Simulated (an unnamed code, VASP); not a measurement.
## Two plane-wave programs on TaN

File INCAR:

```
  PREC = Accurate
  ENCUT = 520
  EDIFF = 1E-8
  ISMEAR = 0
  SIGMA = 0.01
  LREAL = F
  LASPH = T
  NELM = 150
  ALGO = Normal
  ISIF = 2
  LWAVE = F
  LCHARG = F
  MAGMOM = 0 0 0 0 0 0
  LORBIT = 11
  LSORBIT = T
  GGA_COMPAT = F
  LORBMOM = T
  LMAXMIX = 4
  LEFG = T
  NBANDS = 28
```

KPOINTS

```
regular mesh
0
Gamma
  10 10 9
```

Contents of POSCAR:

```
TaN
1.0
    2.8574659714      0.0000000000      0.0000000000
   -1.4287329857      2.4746381217      0.0000000000
    0.0000000000      0.0000000000      2.8039735860
Ta N
1 1
Direct
    0.0000000000      0.0000000000      0.5000000000
    0.6666666667      0.3333333333      0.0000000000
```

input.yaml

```yaml
crystal:
  lattice:
    - [2.8574659714, 0.0, 0.0]
    - [-1.4287329857, 2.4746381217, 0.0]
    - [0.0, 0.0, 2.803973586]
  atoms:
    - { symbol: Ta, position: [0.0, 0.0, 0.5] }
    - { symbol: "N", position: [0.6666666667, 0.3333333333, 0.0] }
hamiltonian:
  xc: lda
  pseudopotentials: { kind: paw_fr }
kpoints:
  mp_grid: { grid: [10, 10, 9] }
scf:
  occupations: { method: gaussian, width: 0.01 }
  algorithm: density_mixing
output:
  forces: true
  stress: true
  eigenvalues: true
  efg: {}
magnetization:
  noncollinear: true
  spin_orbit: true
```

Alike in both runs: task electric field gradients; functional LDA; k mesh 10 × 10 × 9; occupations gaussian, width 0.01 eV; non-collinear spin, spin-orbit coupling.

```csv
,VASP,unnamed code
version,VASP 6.6.1,unnamed code
potentials or method,"VASP PAW LDA potentials, release 64 (Ta_pv, N)",unnamed-code PAW
plane-wave cutoff (eV),520,420
valence electrons in the cell,16,18
```

VASP gave:

- pressure (GPa): 24.6
- traceless stress, the component that is largest in VASP (GPa): 1.66
- size of Vzz on the site where it differs most (V/Å²): 2.8

What did the unnamed code give for the same quantities?

Pressure (GPa): 21.2; traceless stress, the component that is largest in VASP (GPa): 1.40; size of Vzz on the site where it differs most (V/Å²): 45.5.

LDA's correlation is that of Perdew and Zunger in VASP and of Perdew and Wang (1992) in the unnamed code. One of these differences is far larger than is usual between the two programs; its cause wasn't traced. VASP's potentials hold 16 valence electrons a cell and the unnamed code's 18, so a difference there can come from the potentials and not from the codes.

Run times:

|  | VASP | unnamed code |
| --- | --- | --- |
| wall time | not given | 9.4 s |
| run on | 1 core | 1 thread |
| processor | Intel Xeon Platinum 8375C (Ice Lake) | Arm Neoverse V2 |
| launch command | `mpirun -np 1 vasp_ncl > vasp.out` | `dft run input.yaml --threads 1 --pin off --max-ram 2560MiB --backend cpu --events-out ev --progress --plain --runs-dir out` |

Each time is that of a single run on a shared host, so it is rough. A run may also have computed things that aren't shown. The unnamed code was a development build. These times show the scale of the cost.
